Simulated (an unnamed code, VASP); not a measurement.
## Two plane-wave programs on Ga

INCAR

```
PREC = Accurate ; ENCUT = 520
EDIFF = 1E-8 ; ISMEAR = -1
SIGMA = 0.08 ; LREAL = F
LASPH = T ; NELM = 80
ALGO = Normal ; ISIF = 2
LWAVE = F ; LCHARG = F
GGA = CA ; LEFG = T
NBANDS = 20
```

Contents of KPOINTS:

```
regular mesh
0
Gamma
  12 12 10
```

File POSCAR:

```
Ga
1.0
    1.4690811355     -4.1184929765      0.0000000000
    1.4690811355      4.1184929765      0.0000000000
    0.0000000000      0.0000000000      3.2117153101
Ga
2
Direct
    0.8670000000      0.1330000000      0.2500000000
    0.1330000000      0.8670000000      0.7500000000
```

Input for the unnamed code:

```yaml
crystal:
  lattice:
    - [1.4690811355, -4.1184929765, 0.0]
    - [1.4690811355, 4.1184929765, 0.0]
    - [0.0, 0.0, 3.2117153101]
  atoms:
    - { symbol: Ga, position: [0.867, 0.133, 0.25] }
    - { symbol: Ga, position: [0.133, 0.867, 0.75] }
kpoints:
  mp_grid: { grid: [12, 12, 10] }
scf:
  occupations: { method: fermi_dirac, width: 0.08 }
hamiltonian:
  xc: lda
  pseudopotentials: { kind: paw }
output:
  forces: true
  stress: true
  eigenvalues: true
  efg: { contact_densities: true }
```

Change from the starting cell: volume scaled by 1.04, PAW files.

Alike in both runs: task electric field gradients; functional LDA; k mesh 12 × 12 × 10; occupations fermi-dirac, width 0.08 eV; no spin polarisation.

|  | VASP | unnamed code |
| --- | --- | --- |
| version | VASP 6.6.1 | unnamed code |
| potentials or method | VASP PAW LDA potentials, release 64 (Ga_d) | PAW with the unnamed code's default frozen-core files, scalar-relativistic |
| plane-wave cutoff (eV) | 520 | 420 |
| valence electrons in the cell | 26 | 26 |

The unnamed code gave:

```
pressure (GPa)                                                : -5.4
traceless stress, the component that is largest in VASP (GPa) : -1.73
rms of the force components (eV/Å)                            : 0.091
size of Vzz on the site where it differs most (V/Å²)          : 27.3
```

**Question.** Estimate VASP's values.

**Answer.** Pressure (GPa): -5.3; traceless stress, the component that is largest in VASP (GPa): -1.74; rms of the force components (eV/Å): 0.092; size of Vzz on the site where it differs most (V/Å²): 26.5.

LDA's correlation is that of Perdew and Zunger in VASP and of Perdew and Wang (1992) in the unnamed code. Atom by atom the forces differ by 0.002 eV/Å (rms over components).

Cost of the runs:

|  | unnamed code | VASP |
| --- | --- | --- |
| wall time | 7.7 s | not given |
| run on | 1 thread | 1 core |
| processor | Intel Xeon Platinum 8488C (Sapphire Rapids) | Intel Xeon Platinum 8488C (Sapphire Rapids) |
| launch command | `dft run input.yaml --threads 1 --pin off --max-ram 3072MiB --backend cpu --events-out ev --progress --plain --runs-dir out` | `mpirun -np 1 vasp_std > vasp.out` |

Each run was timed once on a host shared with other jobs, which can slow it. A time includes anything else that the run computed. The unnamed code was a development build.
